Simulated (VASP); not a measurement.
# Ba2GaSnO5 (a cell with a defect) in VASP: single point with PBEsol

Aim: the single point of Ba2GaSnO5 (a cell with a defect) with PBEsol.

Everything below comes from runs of VASP 6.6.1. Logs are shortened: lines on timing, memory, paths and dates and some standing lists are left out, and cuts for length are marked.

### Step 1. The cell of the first run

The cell holds a defect, 9 atoms: a = 8.244 Å, b = 4.122 Å, c = 4.122 Å, α = 90.00°, β = 90.00°, γ = 90.00°.

### Step 2. Single point, PBEsol, collinear spin

The input, INCAR:

```
PREC     = Accurate       # precision mode
ENCUT    = 520            # plane-wave cutoff, eV
EDIFF    = 1E-6           # SCF threshold, eV
ISMEAR   = -1             # smearing method
SIGMA    = 0.05           # smearing width, eV
LREAL    = F              # projectors in reciprocal space
LASPH    = T              # aspherical terms in the spheres
NELM     = 200            # most SCF steps
ALGO     = Normal         # electronic algorithm
ISIF     = 2              # what is computed and relaxed
LWAVE    = F              # write WAVECAR
LCHARG   = F              # write CHGCAR
ISPIN    = 2              # spin polarisation
MAGMOM   = 0 0 0.5 0 0 0.5 0.5 0.5 0 # initial moments
LORBIT   = 11             # projections on sites
GGA      = PS             # functional
NELECT   = 78.0         
NBANDS   = 52             # bands
GGA_COMPAT= F
```

The input, KPOINTS:

```
Automatic mesh
0
Gamma
  2 2 2
  0.5 0.5 0.5
```

The input, POSCAR:

```
Ba2GaSnO5
1.0
    8.2443890000      0.0000000000      0.0000000000
    0.0000000000      4.1221940000      0.0000000000
    0.0000000000      0.0000000000      4.1221940000
Ba Ga Sn O
2 1 1 5
Direct
    0.0011110000      0.9876490000      0.0090190000
    0.5044490000      0.0221830000      0.0020970000
    0.2442100000      0.4900180000      0.5007450000
    0.7463610000      0.4973050000      0.5172880000
    0.7536950000      0.5169550000      0.0097140000
    0.0020400000      0.4976860000      0.5145020000
    0.5070960000      0.4998470000      0.5018710000
    0.2419420000      0.9963770000      0.4993370000
    0.7533930000      0.0007300000      0.5022500000
```

Potentials or basis: VASP PAW PBE potentials, release 64 (Ba_sv, Ga_d, Sn_d, O).

Launch:

```console
$ cat potpaw_PBE.64/Ba_sv/POTCAR potpaw_PBE.64/Ga_d/POTCAR potpaw_PBE.64/Sn_d/POTCAR potpaw_PBE.64/O/POTCAR > POTCAR
$ mpirun -np 1 vasp_std > vasp.out
```

OUTCAR:

```text
PREC = Accurate
   ENCUT = 520
   EDIFF = 1E-6
   ISMEAR = -1
   LREAL = F
   LASPH = T
   NELM = 200
   ISIF = 2
   ISPIN = 2
   LORBIT = 11
   GGA = PS
   NELECT = 78.0

 ion  position               nearest neighbor table
   1  0.001  0.988  0.009-   5 2.82   8 2.83   6 2.87   9 2.88   8 2.89   6 2.90   9 2.92   6 2.93
                             6 2.96   5 2.99   3 3.51   3 3.52   4 3.55   3 3.55   3 3.56   4 3.59
   2  0.504  0.022  0.002-   7 2.85   7 2.85   5 2.90   9 2.91   9 2.91   5 2.93   7 2.98   7 2.98
                             8 2.98   8 3.00   4 3.44   4 3.51   3 3.54   3 3.55   4 3.56   4 3.63
   3  0.244  0.490  0.501-   6 2.00   8 2.03   8 2.09   7 2.17   1 3.51   1 3.52   2 3.54   2 3.55
                             1 3.55   1 3.56   2 3.69   2 3.70
   4  0.746  0.497  0.517-   7 1.97   5 2.03   9 2.05   9 2.08   5 2.09   6 2.11   2 3.44   2 3.51
                             1 3.55   2 3.56   1 3.59   1 3.60   2 3.63   1 3.64
   5  0.754  0.517  0.010-   4 2.03   4 2.09   1 2.82   2 2.90   2 2.93   1 2.99
   6  0.002  0.498  0.515-   3 2.00   4 2.11   1 2.87   1 2.90   1 2.93   1 2.96
   7  0.507  0.500  0.502-   4 1.97   3 2.17   2 2.85   2 2.85   2 2.98   2 2.98
   8  0.242  0.996  0.499-   3 2.03   3 2.09   1 2.83   1 2.89   2 2.98   2 3.00
   9  0.753  0.001  0.502-   4 2.05   4 2.08   1 2.88   2 2.91   2 2.91   1 2.92

  LATTYP: Found a simple tetragonal cell.
 ALAT       =     4.1221940000
 C/A-ratio  =     2.0000002426

  Lattice vectors:

 A1 = (   0.0000000000,   4.1221940000,   0.0000000000)
 A2 = (   0.0000000000,   0.0000000000,   4.1221940000)
 A3 = (   8.2443890000,   0.0000000000,   0.0000000000)

Analysis of symmetry for initial positions (statically):
=====================================================================
 Subroutine PRICEL returns:
 Original cell was already a primitive cell.

 Routine SETGRP: Setting up the symmetry group for a
 simple tetragonal supercell.

 Subroutine GETGRP returns: Found  1 space group operations
 (whereof  1 operations were pure point group operations)
 out of a pool of 16 trial point group operations.

The static configuration has the point symmetry C_1 .

Analysis of symmetry for dynamics (positions and initial velocities):
=====================================================================
 Subroutine PRICEL returns:
 Original cell was already a primitive cell.

 Routine SETGRP: Setting up the symmetry group for a
 simple tetragonal supercell.

 Subroutine GETGRP returns: Found  1 space group operations
 (whereof  1 operations were pure point group operations)
 out of a pool of 16 trial point group operations.

The dynamic configuration has the point symmetry C_1 .

Analysis of structural, dynamic, and magnetic symmetry:
=====================================================================
 Subroutine PRICEL returns:
[... 157 lines left out ...]
 Fermi energy:         6.2489491044

 spin component 1

 k-point     1 :       0.2500    0.2500    0.2500
  band No.  band energies     occupation
      1     -22.4508      1.00000
      2     -22.1969      1.00000
      3     -17.4720      1.00000
      4     -17.4321      1.00000
      5     -16.8910      1.00000
      6     -16.8241      1.00000
[... 205 lines left out ...]
     50      11.1044      0.00000
     51      11.3677      0.00000
 Fermi energy:         6.2489491044

 spin component 2

 k-point     1 :       0.2500    0.2500    0.2500
  band No.  band energies     occupation
      1     -22.4507      1.00000
      2     -22.1968      1.00000
      3     -17.4720      1.00000
      4     -17.4321      1.00000
      5     -16.8910      1.00000
      6     -16.8241      1.00000
[... 205 lines left out ...]
     50      11.1045      0.00000
     51      11.3678      0.00000
 [bands above 51 left out]

------------------------ aborting loop because EDIFF is reached ----------------------------------------

  FORCE on cell =-STRESS in cart. coord.  units (eV):
  Direction    XX          YY          ZZ          XY          YZ          ZX
  --------------------------------------------------------------------------------------
  -------------------------------------------------------------------------------------
  Total       11.2733146     12.8043697      6.9704585      0.3154384      0.0309182     -0.2066096
  in kB      128.9278919    146.4378891     79.7180381      3.6075284      0.3535978     -2.3629025
  external PRESSURE =     118.3612730 kB  Pullay stress =       0.0000000 kB

 VOLUME and BASIS-vectors are now :
 -----------------------------------------------------------------------------
  energy-cutoff  :      520.00
  volume of cell :      140.09
      direct lattice vectors                 reciprocal lattice vectors
     8.244389000  0.000000000  0.000000000     0.121294616  0.000000000  0.000000000
     0.000000000  4.122194000  0.000000000     0.000000000  0.242589262  0.000000000
     0.000000000  0.000000000  4.122194000     0.000000000  0.000000000  0.242589262

 POSITION                                       TOTAL-FORCE (eV/Angst)
 -----------------------------------------------------------------------------------
      0.00916      4.07128      0.03718         0.659361      0.111120      0.016886
      4.15887      0.09144      0.00864        -0.972091     -0.340129      0.126164
      2.01336      2.01995      2.06417         0.137533      0.152750     -0.043724
      6.15329      2.04999      2.13236         1.665210      0.360936     -0.640897
      6.21375      2.13099      0.04004        -0.080998     -0.200615      0.311954
      0.01682      2.05156      2.12088        -1.471908     -0.008325     -0.015968
      4.18070      2.06047      2.06881        -0.101499     -0.029573      0.085424
      1.99466      4.10726      2.05836         0.294719      0.024136      0.063305
      6.21126      0.00301      2.07037        -0.130327     -0.070298      0.096857
 -----------------------------------------------------------------------------------
    total drift:                                0.000079     -0.000469      0.000540

  FREE ENERGIE OF THE ION-ELECTRON SYSTEM (eV)
  ---------------------------------------------------
  free  energy   TOTEN  =       -50.6483484278 eV

  energy  without entropy=      -50.6483472626  energy(sigma->0) =      -50.64834785

 total charge

# of ion       s       p       d       tot
------------------------------------------
    1        2.005   5.631   0.334   7.971
    2        2.005   5.628   0.328   7.961
    3        0.898   0.580  10.108  11.586
    4        0.934   1.185  10.424  12.544
    5        1.555   3.492   0.000   5.048
    6        1.564   3.433   0.000   4.997
    7        1.568   3.441   0.000   5.010
    8        1.572   3.390   0.000   4.962
    9        1.556   3.490   0.000   5.046
--------------------------------------------------
tot         13.658  30.272  21.194  65.124

 magnetization (x)

# of ion       s       p       d       tot
------------------------------------------
    1        0.000  -0.000   0.000   0.000
    2        0.000  -0.000   0.000   0.000
    3       -0.000   0.000   0.000  -0.000
    4       -0.000  -0.000   0.000  -0.000
    5       -0.000  -0.000   0.000  -0.000
    6       -0.000  -0.000   0.000  -0.000
    7       -0.000  -0.000   0.000  -0.000
    8       -0.000  -0.000   0.000  -0.000
    9       -0.000  -0.000   0.000  -0.000
--------------------------------------------------
tot         -0.000  -0.000   0.000  -0.000
```

OSZICAR:

```text
N       E                     dE             d eps       ncg     rms          rms(c)
DAV:   1     0.969879226343E+03    0.96988E+03   -0.35810E+04   940   0.201E+03
DAV:   2     0.114740859278E+03   -0.85514E+03   -0.79270E+03   936   0.591E+02
DAV:   3    -0.466571033632E+02   -0.16140E+03   -0.15587E+03   980   0.200E+02
DAV:   4    -0.581758646278E+02   -0.11519E+02   -0.11384E+02  1112   0.566E+01
DAV:   5    -0.586720726882E+02   -0.49621E+00   -0.49471E+00  1256   0.104E+01    0.185E+01
DAV:   6    -0.507678743351E+02    0.79042E+01   -0.37222E+01  1348   0.517E+01    0.914E+00
DAV:   7    -0.507609328264E+02    0.69415E-02   -0.38853E+00  1032   0.869E+00    0.441E+00
DAV:   8    -0.506672166644E+02    0.93716E-01   -0.48889E-01  1056   0.377E+00    0.167E+00
DAV:   9    -0.506485378510E+02    0.18679E-01   -0.51888E-02  1224   0.183E+00    0.563E-01
DAV:  10    -0.506478209047E+02    0.71695E-03   -0.12820E-02  1232   0.642E-01    0.232E-01
DAV:  11    -0.506482088922E+02   -0.38799E-03   -0.17359E-03  1224   0.205E-01    0.113E-01
DAV:  12    -0.506483319088E+02   -0.12302E-03   -0.32069E-04  1152   0.997E-02    0.417E-02
DAV:  13    -0.506483453704E+02   -0.13462E-04   -0.50302E-05  1184   0.435E-02    0.122E-02
DAV:  14    -0.506483479612E+02   -0.25908E-05   -0.17192E-05  1064   0.245E-02    0.689E-03
DAV:  15    -0.506483484278E+02   -0.46663E-06   -0.30021E-06   840   0.118E-02
   1 F= -.50648348E+02 E0= -.50648348E+02  d E =-.116528E-05  mag=    -0.0002
```

stdout:

```text
POSCAR found type information on POSCAR BaGaSnO
 POSCAR found :  4 types and       9 ions
 scaLAPACK will be used
 -----------------------------------------------------------------------------
|                                                                             |
|                                                                             |
|     You enforced a specific xc type in the INCAR file but a different       |
|     I HOPE YOU KNOW WHAT YOU ARE DOING!                                     |
|                                                                             |
 -----------------------------------------------------------------------------

 LDA part: xc-table for (Slater+PW92), standard interpolation
 POSCAR, INCAR and KPOINTS ok, starting setup
 FFT: planning ... GRIDC
 FFT: planning ... GRID_SOFT
 FFT: planning ... GRID
 WAVECAR not read
 entering main loop
 the old and the new charge density differ
 old charge density:    77.00000 new   78.00000
    0.185E+01
```

Run time: 2.8 min. Hardware: 1 thread of Intel Xeon 8259CL, shared host; peak memory 0.32 GiB.

What came out:

* Free energy: -50.6483 eV
* Largest force: 1.820 eV/Å
* Net moment: 0.00 μB per cell
* Valence electrons inside the program's atomic spheres: Ba 7.97, 7.96; Ga 11.59; Sn 12.54; O 5.05, 5.00, 5.01, 4.96

Forces on the atoms (eV/Å):
```
Ba   0.659  0.111  0.017
Ba  -0.972 -0.340  0.126
Ga   0.138  0.153 -0.044
Sn   1.665  0.361 -0.641
O   -0.081 -0.201  0.312
O   -1.472 -0.008 -0.016
O   -0.101 -0.030  0.085
O    0.295  0.024  0.063
O   -0.130 -0.070  0.097
```

Caveat: the k points lie up to 0.76 Å⁻¹ apart; the cell carries a net charge on a neutralising background, which shifts energy and pressure; the cell is charged against a uniform background, so pressure and absolute levels hang on convention; the PAW data sets were made with another functional, which shifts forces and pressure a little.
